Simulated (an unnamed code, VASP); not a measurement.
MgO: VASP beside the unnamed code

```
Mg O
1.0
     0.00000    2.08157    2.08157
     2.08157    0.00000    2.08157
     2.08157    2.08157    0.00000
Mg O
1 1
Cartesian
  0.0000 0.0000 0.0000
  2.0816 2.0816 2.0816
```

Alike in both runs: functional LDA; k mesh 8 × 8 × 8; occupations gaussian, width 0.1 eV; no spin polarisation.

The unnamed code relaxed the structure, and its values are those at the end. VASP's run is a single point on that final structure, the one shown.

|  | VASP | unnamed code |
| --- | --- | --- |
| version | VASP 6.6.1 | unnamed code |
| potentials or method | VASP PAW LDA potentials, release 64 (Mg_sv, O) | scalar-relativistic, plane waves, PAW |
| plane-wave cutoff (eV) | 840 | 420 |
| valence electrons in the cell | 16 | 16 |

VASP gave:

* gap on the k mesh at the Fermi level (eV): 5.02
* least direct gap on the mesh (eV): 5.02
* pressure (GPa): 0.1

**Question.** Which values does the unnamed code return?

**Answer.** gap on the k mesh at the Fermi level (eV): 5.01; least direct gap on the mesh (eV): 5.01; pressure (GPa): -0.5.

LDA's correlation is that of Perdew and Zunger in VASP and of Perdew and Wang (1992) in the unnamed code.

Run times:

|  | VASP | unnamed code |
| --- | --- | --- |
| wall time | not given | 2.1 s |
| run on | 1 core | 2 threads |
| processor | AMD EPYC 7R13 (Zen 3) | Intel Xeon Platinum 8259CL (Skylake/Cascade Lake) |
| launch command | `mpirun -np 1 vasp_std > vasp.out` | `dft run input.yaml --threads 2 --pin off --max-ram 6144MiB --backend cpu --events-out ev --progress --plain --runs-dir out` |

Each time is that of a single run on a host shared with other jobs, which can slow it. The unnamed code's time covers its whole relaxation, of 5 steps. The unnamed code was a development build. These times show the scale of the cost.
